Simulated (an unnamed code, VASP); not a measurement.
**Two plane-wave programs on MgGe3N**

```xyz
5
Lattice="3.4693 2.0030 2.1466 -3.4693 2.0030 2.1466 0.0000 -4.0060 2.1466" Properties=species:S:1:pos:R:3 pbc="T T T"
Mg    0.0000    0.0000    5.9491
Ge    1.6173    0.9337    3.4136
Ge   -1.6173    0.9337    3.4136
Ge    0.0000   -1.8674    3.4136
N     0.0000    0.0000    3.9342
```

Change from the starting cell: species swapped into the KClO3 type (R3m, No. 160).

Alike in both runs: functional PBE; k mesh 6 × 6 × 6; occupations gaussian, width 0.1 eV; no spin polarisation.

The unnamed code relaxed the structure, and its values are those at the end. VASP's run is a single point on that final structure, the one shown.

```csv
,VASP,unnamed code
version,VASP 6.6.1,unnamed code
potentials or method,"VASP PAW PBE potentials, release 64 (Mg, Ge_d, N)","scalar-relativistic, plane waves, PAW"
plane-wave cutoff (eV),520,420
valence electrons in the cell,49,57
```

The unnamed code gave:

| Item | Value |
| --- | --- |
| gap on the k mesh at the Fermi level (eV) | none |
| pressure (GPa) | 0.0 |
| rms of the force components (eV/Å) | 0.002 |

Q: What did VASP give for the same quantities?

A: gap on the k mesh at the Fermi level (eV): none; pressure (GPa): -0.1; rms of the force components (eV/Å): 0.005.

A gap of «none» marks a metal or a gap that the smearing closes. VASP's potentials hold 49 valence electrons a cell and the unnamed code's 57, so a difference there can come from the potentials and not from the codes.

Run times:

- unnamed code: 45 s of wall time on 1 thread of an Intel Xeon at 2.5 GHz (Skylake/Cascade Lake), started by `dft run input.yaml --threads 1 --pin off --max-ram 2560MiB --backend cpu --events-out ev --progress --plain --runs-dir out`.

Each run was timed once on a host shared with other jobs, which can slow it. The unnamed code's time covers its whole relaxation, of 3 steps. The unnamed code was a development build.
